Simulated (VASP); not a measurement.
# ScB2P3 (P3m1) in VASP: further runs

Runs on ScB2P3. Level: PBE. Tasks: single point, relaxation of cell and atoms.

Program: VASP 6.6.1. These are calculated values, not measurements. Logs are shortened: lines on timing, memory, paths and dates and some standing lists are left out, and cuts for length are marked.

### Step 1. The cell of the first run

The structure is trigonal, space group P3m1 (No. 156). Conventional cell: a = 3.255 Å, b = 3.255 Å, c = 8.976 Å, α = 90.00°, β = 90.00°, γ = 120.00°. Sc (site symmetry 3m) has 6 P at 2.61 to 2.70 Å and 1 B at 2.62 Å and 6 Sc at 3.26 Å within 3.4 Å. Within 2.7 Å of B (site symmetry 3m) lie 4 P at 1.96 to 2.00 Å and 1 Sc at 2.62 Å. Within 2.6 Å of B (site symmetry 3m) lie 4 P at 1.94 to 1.99 Å. Within 2.6 Å of P (site symmetry 3m) lie 4 B at 1.96 to 1.99 Å. Within 2.7 Å of P (site symmetry 3m) lie 1 B at 1.94 Å and 3 Sc at 2.61 Å. P (site symmetry 3m) has 3 B at 2.00 Å and 3 Sc at 2.70 Å within 2.7 Å.

### Step 2. Single point, PBE

Contents of INCAR:

```
SYSTEM = ScB2P3
PREC = Accurate
ENCUT = 520
EDIFF = 1E-6
ISMEAR = 0
SIGMA = 0.2
LREAL = .FALSE.
LASPH = .TRUE.
NELM = 80
ALGO = Normal
ISIF = 2
LWAVE = .FALSE.
LCHARG = .FALSE.
GGA = PE
NBANDS = 25
```

Contents of KPOINTS:

```
regular mesh
0
G
  5 5 2
  0 0 0
```

Contents of POSCAR:

```
ScB2P3
1.0
    3.2551848096      0.0000000000      0.0000000000
   -1.6275924048      2.8190727391      0.0000000000
    0.0000000000      0.0000000000      8.9761401402
Sc B P
1 2 3
Direct
    0.0000000000      0.0000000000      0.9733867538
    0.0000000000      0.0000000000      0.6810481388
    0.3333333333      0.6666666667      0.3907868752
    0.0000000000      0.0000000000      0.4628533493
    0.3333333333      0.6666666667      0.1744483630
    0.6666666667      0.3333333333      0.7574765199
```

Potentials or basis: VASP PAW PBE potentials, release 64 (Sc_sv, B, P).

Started as:

```bash
$ cat potpaw_PBE.64/Sc_sv/POTCAR potpaw_PBE.64/B/POTCAR potpaw_PBE.64/P/POTCAR > POTCAR
$ mpirun -np 1 vasp_std > vasp.out
```

OUTCAR:

```text
SYSTEM = ScB2P3
   PREC = Accurate
   ENCUT = 520
   EDIFF = 1E-6
   ISMEAR = 0
   LREAL = .FALSE.
   LASPH = .TRUE.
   NELM = 80
   ISIF = 2
   GGA = PE

 ion  position               nearest neighbor table
   1  0.000  0.000  0.973-   5 2.61   5 2.61   5 2.61   2 2.62   6 2.70   6 2.70   6 2.70
   2  0.000  0.000  0.681-   4 1.96   6 2.00   6 2.00   6 2.00   1 2.62
   3  0.333  0.667  0.391-   5 1.94   4 1.99   4 1.99   4 1.99
   4  0.000  0.000  0.463-   2 1.96   3 1.99   3 1.99   3 1.99
   5  0.333  0.667  0.174-   3 1.94   1 2.61   1 2.61   1 2.61
   6  0.667  0.333  0.757-   2 2.00   2 2.00   2 2.00   1 2.70   1 2.70   1 2.70

  LATTYP: Found a hexagonal cell.
 ALAT       =     3.2551848096
 C/A-ratio  =     2.7574901780

  Lattice vectors:

 A1 = (   3.2551848096,   0.0000000000,   0.0000000000)
 A2 = (  -1.6275924048,   2.8190727391,   0.0000000000)
 A3 = (   0.0000000000,   0.0000000000,   8.9761401402)

Analysis of symmetry for initial positions (statically):
=====================================================================
 Subroutine PRICEL returns:
 Original cell was already a primitive cell.

 Routine SETGRP: Setting up the symmetry group for a
 hexagonal supercell.

 Subroutine GETGRP returns: Found  6 space group operations
 (whereof  6 operations were pure point group operations)
 out of a pool of 24 trial point group operations.

The static configuration has the point symmetry C_3v.

Analysis of symmetry for dynamics (positions and initial velocities):
=====================================================================
 Subroutine PRICEL returns:
 Original cell was already a primitive cell.

 Routine SETGRP: Setting up the symmetry group for a
 hexagonal supercell.

 Subroutine GETGRP returns: Found  6 space group operations
 (whereof  6 operations were pure point group operations)
 out of a pool of 24 trial point group operations.

The dynamic configuration has the point symmetry C_3v.

 Subroutine INISYM returns: Found  6 space group operations
 (whereof  6 operations are pure point group operations),
 and found     1 'primitive' translations

----------------------------------------------------------------------------------------

                                     Primitive cell

  volume of cell :      82.3705

  direct lattice vectors                    reciprocal lattice vectors
     3.255184810  0.000000000  0.000000000     0.307202220  0.177363284  0.000000000
    -1.627592405  2.819072739  0.000000000     0.000000000  0.354726569  0.000000000
     0.000000000  0.000000000  8.976140140     0.000000000  0.000000000  0.111406460

  length of vectors
     3.255184810  3.255184810  8.976140140     0.354726569  0.354726569  0.111406460

  position of ions in fractional coordinates (direct lattice)
     0.000000000  0.000000000  0.973386754
     0.000000000  0.000000000  0.681048139
     0.333333333  0.666666667  0.390786875
     0.000000000  0.000000000  0.462853349
     0.333333333  0.666666667  0.174448363
     0.666666667  0.333333333  0.757476520

  ion indices of the primitive-cell ions
   primitive index   ion index
                 1           1
                 2           2
                 3           3
                 4           4
                 5           5
                 6           6

----------------------------------------------------------------------------------------

 KPOINTS: regular mesh

Automatic generation of k-mesh.
 Grid dimensions read from file:
 generate k-points for:    5    5    2

 Generating k-lattice:

  Cartesian coordinates                     Fractional coordinates (reciprocal lattice)
     0.061440444  0.035472657  0.000000000     0.200000000  0.000000000  0.000000000
     0.000000000  0.070945314  0.000000000     0.000000000  0.200000000  0.000000000
     0.000000000  0.000000000  0.055703230     0.000000000  0.000000000  0.500000000

  Length of vectors
     0.070945314  0.070945314  0.055703230

  Shift w.r.t. Gamma in fractional coordinates (k-lattice)
     0.000000000  0.000000000  0.000000000

 Subroutine IBZKPT returns following result:
 ===========================================

 Found     10 irreducible k-points:

 Following reciprocal coordinates:
            Coordinates               Weight
  0.000000  0.000000  0.000000      1.000000
  0.200000  0.000000  0.000000      6.000000
  0.400000  0.000000  0.000000      6.000000
  0.200000  0.200000  0.000000      6.000000
  0.400000  0.200000  0.000000      6.000000
  0.000000  0.000000  0.500000      1.000000
  0.200000  0.000000  0.500000      6.000000
  0.400000  0.000000  0.500000      6.000000
  0.200000  0.200000  0.500000      6.000000
  0.400000  0.200000  0.500000      6.000000
   k-points           NKPTS =     10   k-points in BZ     NKDIM =     10   number of bands    NBANDS=     25
   number of dos      NEDOS =    301   number of ions     NIONS =      6
   total plane-waves  NPLWV =  40320
   dimension x,y,z NGX =    24 NGY =   24 NGZ =   70
   dimension x,y,z NGXF=    48 NGYF=   48 NGZF=  140
   ions per type =               1   2   3
   NGX,Y,Z   is equivalent  to a cutoff of  12.26, 12.26, 12.96 a.u.
   NGXF,Y,Z  is equivalent  to a cutoff of  24.51, 24.51, 25.93 a.u.
 SYSTEM =  ScB2P3
   PREC   = accura    normal or accurate (medium, high low for compatibility)
   ISTART =      0    job   : 0-new  1-cont  2-samecut
   ICHARG =      2    charge: 1-file 2-atom 10-const
   ISPIN  =      1    spin polarized calculation?
   LNONCOLLINEAR =      F non collinear calculations
   LSORBIT =      F    spin-orbit coupling
   LASPH  =      T    aspherical Exc in radial PAW
   ENCUT  =  520.0 eV  38.22 Ry    6.18 a.u.   6.05  6.05 16.69*2*pi/ulx,y,z
   NELM   =     80;   NELMIN=  2; NELMDL= -5     # of ELM steps
   EDIFF  = 0.1E-05   stopping-criterion for ELM
   LREAL  =      F    real-space projection
[... 7 lines left out ...]
   TEBEG  =    0.0;   TEEND  =   0.0 temperature during run
   PSTRESS=    0.0 pullay stress
   NELECT =      32.0000    total number of electrons
   NUPDOWN=      -1.0000    fix difference up-down
   EMIN   =  10.00;   EMAX   =-10.00  energy-range for DOS
   EFERMI =   0.00;   METHOD = LEGACY
   ISMEAR =     0;   SIGMA  =   0.20  broadening in eV -4-tet -1-fermi 0-gaus
   EFERMI_NEDOS =   21; number of points for ismear=-14 and -15
   IALGO  =     38    algorithm
   IMIX   =      4    mixing-type and parameters
     AMIX     =   0.40;   BMIX     =  1.00
     AMIX_MAG =   1.60;   BMIX_MAG =  1.00
  volume/ion in A,a.u.               =      13.73        92.64
  Fermi-wavevector in a.u.,A,eV,Ry     =   1.194541  2.257355 19.414529  1.426928
  Thomas-Fermi vector in A             =   2.330528
   LORBIT       =      0    0 simple, 1 ext, 2 COOP (PROOUT), +10 PAW based schemes
   GGA     = PE    functional components
   LHFCALC =     F    Hartree Fock is set to
   AEXX    =    0.0000 exact exchange contribution
   IVDW    =     0    specifies the selected vdW correction
   LEPSILON=     F    determine dielectric tensor
   LRPA    =     F    only Hartree local field effects (RPA)
 non-spin polarized calculation
 Gauss-broadening in eV      SIGMA  =   0.20
  energy-cutoff  :      520.00
  volume of cell :       82.37
 maximum number of plane-waves:      2232
   NGX = 13   NGY = 13   NGZ = 33

 number of electron      31.9999997 magnetization

 Free energy of the ion-electron system (eV)
  ---------------------------------------------------
  ext. energy  EPLUGINS =         0.00000000
  ---------------------------------------------------
  free energy    TOTEN  =       -38.64317981 eV

  energy without entropy =      -38.59373779  energy(sigma->0) =      -38.61845880

 E-fermi :   7.3892     XC(G=0): -10.8852

 val. band max:        7.2959978607   @ k =   0.0000   0.0000   0.0000
 cond. band min:       7.4571147896   @ k =   0.4000   0.0000   0.0000
 fundamental gap:      0.1611169288
 Fermi energy:         7.3891966937

 k-point     1 :       0.0000    0.0000    0.0000
  band No.  band energies     occupation
      1     -41.7991      2.00000
      2     -20.5313      2.00000
      3     -20.3336      2.00000
      4     -20.3336      2.00000
      5      -8.0788      2.00000
      6      -6.5904      2.00000
[... 17 lines left out ...]
     24      11.3606      0.00000
     25      11.3606      0.00000

 k-point     2 :       0.2000    0.0000    0.0000
  band No.  band energies     occupation
      1     -41.7834      2.00000
      2     -20.5042      2.00000
      3     -20.4604      2.00000
      4     -20.3619      2.00000
      5      -7.4673      2.00000
      6      -6.0225      2.00000
[... 17 lines left out ...]
     24      12.5434      0.00000
     25      12.6151      0.00000

 k-point     3 :       0.4000    0.0000    0.0000
  band No.  band energies     occupation
      1     -41.7578      2.00000
      2     -20.6597      2.00000
      3     -20.4597      2.00000
      4     -20.4072      2.00000
      5      -5.7922      2.00000
      6      -4.5875      2.00000
[... 17 lines left out ...]
     24      11.4920      0.00000
     25      13.0788      0.00000

 k-point     4 :       0.2000    0.2000    0.0000
  band No.  band energies     occupation
      1     -41.7627      2.00000
      2     -20.5892      2.00000
      3     -20.4686      2.00000
      4     -20.4323      2.00000
      5      -6.3021      2.00000
      6      -4.9732      2.00000
[... 17 lines left out ...]
     24      12.3894      0.00000
     25      12.8574      0.00000

 k-point     5 :       0.4000    0.2000    0.0000
  band No.  band energies     occupation
      1     -41.7499      2.00000
      2     -20.6494      2.00000
      3     -20.4944      2.00000
      4     -20.4461      2.00000
      5      -4.7222      2.00000
      6      -4.0134      2.00000
[... 17 lines left out ...]
     24      12.1301      0.00000
     25      12.5865      0.00000

 k-point     6 :       0.0000    0.0000    0.5000
  band No.  band energies     occupation
      1     -41.7991      2.00000
      2     -20.5313      2.00000
      3     -20.3336      2.00000
      4     -20.3336      2.00000
      5      -8.0299      2.00000
      6      -6.7570      2.00000
[... 17 lines left out ...]
     24      10.9759      0.00000
     25      10.9761      0.00000

 k-point     7 :       0.2000    0.0000    0.5000
  band No.  band energies     occupation
      1     -41.7834      2.00000
      2     -20.5042      2.00000
      3     -20.4604      2.00000
      4     -20.3619      2.00000
      5      -7.4287      2.00000
      6      -6.1538      2.00000
[... 17 lines left out ...]
     24      12.1322      0.00000
     25      12.3553      0.00000

 k-point     8 :       0.4000    0.0000    0.5000
  band No.  band energies     occupation
      1     -41.7578      2.00000
      2     -20.6597      2.00000
      3     -20.4596      2.00000
      4     -20.4072      2.00000
      5      -5.7744      2.00000
      6      -4.6361      2.00000
[... 17 lines left out ...]
     24      11.3277      0.00000
     25      12.5772      0.00000

 k-point     9 :       0.2000    0.2000    0.5000
  band No.  band energies     occupation
      1     -41.7627      2.00000
      2     -20.5892      2.00000
      3     -20.4686      2.00000
      4     -20.4323      2.00000
      5      -6.2802      2.00000
      6      -5.0417      2.00000
[... 17 lines left out ...]
     24      12.2278      0.00000
     25      12.6865      0.00000

 k-point    10 :       0.4000    0.2000    0.5000
  band No.  band energies     occupation
      1     -41.7499      2.00000
      2     -20.6494      2.00000
      3     -20.4944      2.00000
      4     -20.4461      2.00000
      5      -4.7054      2.00000
      6      -4.0499      2.00000
[... 17 lines left out ...]
     24      12.6546      0.00000
     25      13.0050      0.00000

------------------------ aborting loop because EDIFF is reached ----------------------------------------

  FORCE on cell =-STRESS in cart. coord.  units (eV):
  Direction    XX          YY          ZZ          XY          YZ          ZX
  --------------------------------------------------------------------------------------
  -------------------------------------------------------------------------------------
  Total       -0.0319533     -0.0319533      0.0573472      0.0000000      0.0000000      0.0000000
  in kB       -0.6215196     -0.6215196      1.1154538      0.0000000      0.0000000      0.0000000
  external PRESSURE =      -0.0425284 kB  Pullay stress =       0.0000000 kB

 VOLUME and BASIS-vectors are now :
 -----------------------------------------------------------------------------
  energy-cutoff  :      520.00
  volume of cell :       82.37
      direct lattice vectors                 reciprocal lattice vectors
     3.255184810  0.000000000  0.000000000     0.307202220  0.177363284  0.000000000
    -1.627592405  2.819072739  0.000000000     0.000000000  0.354726569  0.000000000
     0.000000000  0.000000000  8.976140140     0.000000000  0.000000000  0.111406460

 POSITION                                       TOTAL-FORCE (eV/Angst)
 -----------------------------------------------------------------------------------
      0.00000      0.00000      8.73726         0.000000     -0.000000      0.011497
      0.00000      0.00000      6.11318        -0.000000     -0.000000      0.022233
     -0.00000      1.87938      3.50776        -0.000000      0.000000      0.042565
      0.00000      0.00000      4.15464         0.000000     -0.000000     -0.057883
     -0.00000      1.87938      1.56587        -0.000000     -0.000000      0.040231
      1.62759      0.93969      6.79922        -0.000000      0.000000     -0.058642
 -----------------------------------------------------------------------------------
    total drift:                                0.000000      0.000000      0.000400

  FREE ENERGIE OF THE ION-ELECTRON SYSTEM (eV)
  ---------------------------------------------------
  free  energy   TOTEN  =       -38.6431798075 eV

  energy  without entropy=      -38.5937377890  energy(sigma->0) =      -38.61845880
```

It took 11 s on 1 thread of AMD EPYC 9R45 (Zen 5), shared host; peak memory 0.16 GiB.

What came out:

```
Free energy            : -38.6432 eV
Pressure               : 0.0 GPa
Largest force          : 0.059 eV/Å
Band gap on the k mesh : zero (bands 16 and 17 overlap by 0.83 eV)
```

Forces in eV/Å, atoms in the order of the input:
```
Sc   0.000  0.000  0.011
B    0.000  0.000  0.022
B    0.000  0.000  0.043
P    0.000  0.000 -0.058
P    0.000  0.000  0.040
P    0.000  0.000 -0.059
```

Stress tensor (GPa, compression positive):
```
-0.06  0.00  0.00
 0.00 -0.06  0.00
 0.00  0.00  0.11
```

Levels at points of the mesh, in eV from the Fermi level:
| k point | band 13 | band 14 | band 15 | band 16 | band 17 | band 18 | band 19 | band 20 |
| --- | --- | --- | --- | --- | --- | --- | --- | --- |
| (0.00, 0.00, 0.00) | -1.62 | -1.23 | -0.09 | 0.63 | 0.63 | 1.96 | 1.96 | 2.70 |
| (0.00, 0.00, 0.50) | -1.51 | -1.51 | 0.37 | 0.37 | 0.77 | 2.08 | 2.08 | 3.02 |

Caveat: the k points lie up to 0.45 Å⁻¹ apart, too coarse for converged energies and pressures of a metal.

(Continued in part 2 of 2.)

The gap in the log of VASP goes by the Fermi energy; the results here count the filled bands.